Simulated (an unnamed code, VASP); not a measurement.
## One calculation of NaI, two programs

Contents of POSCAR:

```
NaI
1.0
    4.0347362004     -0.0656002985     -0.0656002985
   -0.0656002985      4.0347362004     -0.0656002985
   -0.0656002985     -0.0656002985      4.0347362004
Na I
1 1
Direct
    0.0000000000      0.0000000000      0.0000000000
    0.5000000000      0.5000000000      0.5000000000
```

File INCAR.step1:

```
PREC     = Accurate       # precision mode
ENCUT    = 520            # plane-wave cutoff, eV
ISMEAR   = 0              # smearing method
SIGMA    = 0.01           # smearing width, eV
LREAL    = F              # projectors in reciprocal space
LASPH    = T              # aspherical terms in the spheres
NELM     = 80             # most SCF steps
NBANDS   = 14             # bands
GGA      = PE             # functional
ALGO     = Normal         # electronic algorithm
EDIFF    = 1E-4           # SCF threshold, eV
LWAVE    = T              # write WAVECAR
LCHARG   = F              # write CHGCAR
```

File INCAR.step2:

```
PREC     = Accurate       # precision mode
ENCUT    = 520            # plane-wave cutoff, eV
EDIFF    = 1E-7           # SCF threshold, eV
ISMEAR   = 0              # smearing method
SIGMA    = 0.01           # smearing width, eV
LREAL    = F              # projectors in reciprocal space
LASPH    = T              # aspherical terms in the spheres
NELM     = 80             # most SCF steps
ALGO     = Normal         # electronic algorithm
ISIF     = 2              # what is computed and relaxed
LWAVE    = F              # write WAVECAR
LCHARG   = F              # write CHGCAR
METAGGA  = R2SCAN         # meta-GGA
LMIXTAU  = T            
NBANDS   = 14             # bands
ISTART   = 1
```

The input KPOINTS:

```
regular mesh
0
Gamma
  6 6 6
```

Input for the unnamed code:

```yaml
crystal:
  lattice:
    - [4.0347362004, -0.0656002985, -0.0656002985]
    - [-0.0656002985, 4.0347362004, -0.0656002985]
    - [-0.0656002985, -0.0656002985, 4.0347362004]
  atoms:
    - { symbol: Na, position: [0.0, 0.0, 0.0] }
    - { symbol: I, position: [0.5, 0.5, 0.5] }
kpoints:
  mp_grid: { grid: [6, 6, 6] }
  band_path:
    path:
      - [0.0, 0.0, 0.0]
      - [0.0, 0.5, 0.0]
      - [0.5, 0.5, 0.0]
      - [0.5, 0.5, 0.5]
      - [0.0, 0.5, 0.5]
    npoints: 1
hamiltonian:
  xc: r2scan
scf:
  occupations: { method: fixed }
  n_extra_bands: 4
output:
  forces: true
  stress: true
  eigenvalues: true
  write_density: true
  write_potential: true
  elf: true
  volumetric_format: npy
```

Change from the starting cell: epitaxial_111 strain +1.5%.

Alike in both runs: task single point; functional r2SCAN; k mesh 6 × 6 × 6; no spin polarisation.

|  | VASP | unnamed code |
| --- | --- | --- |
| version | VASP 6.6.1 | unnamed code |
| potentials or method | VASP PAW PBE potentials, release 64 (Na_pv, I) | plane waves, PAW |
| plane-wave cutoff (eV) | 520 | 500 |
| occupations | gaussian, width 0.01 eV | fixed |
| valence electrons in the cell | 14 | 26 |

|  | VASP | unnamed code | unnamed code less VASP |
| --- | --- | --- | --- |
| gap on the k mesh at the Fermi level (eV) | 3.10 | 3.08 | -0.015 |
| pressure (GPa) | 0.0 | 0.1 | +0.11 |
| traceless stress, the component that is largest in VASP (GPa) | -0.09 | -0.08 | +0.008 |

VASP's potentials were made for PBE, not for r2SCAN. VASP's potentials hold 14 valence electrons a cell and the unnamed code's 26, so a difference there can come from the potentials and not from the codes.

Neither program's run includes spin-orbit coupling.

Cost of the runs:

|  | unnamed code | VASP |
| --- | --- | --- |
| wall time | 3.9 s | not given |
| run on | 4 threads | 1 core |
| processor | not recorded | virtual AMD Turin |
| launch command | `dft run input.yaml --threads 4 --pin off --max-ram 3686MiB --backend cpu --events-out ev --progress --plain --runs-dir out` | `mpirun -np 1 vasp_std > vasp.out` |

Each time is that of a single run on a host shared with other jobs, which can slow it. A time includes anything else that the run computed. The unnamed code was a development build. These times show the scale of the cost.
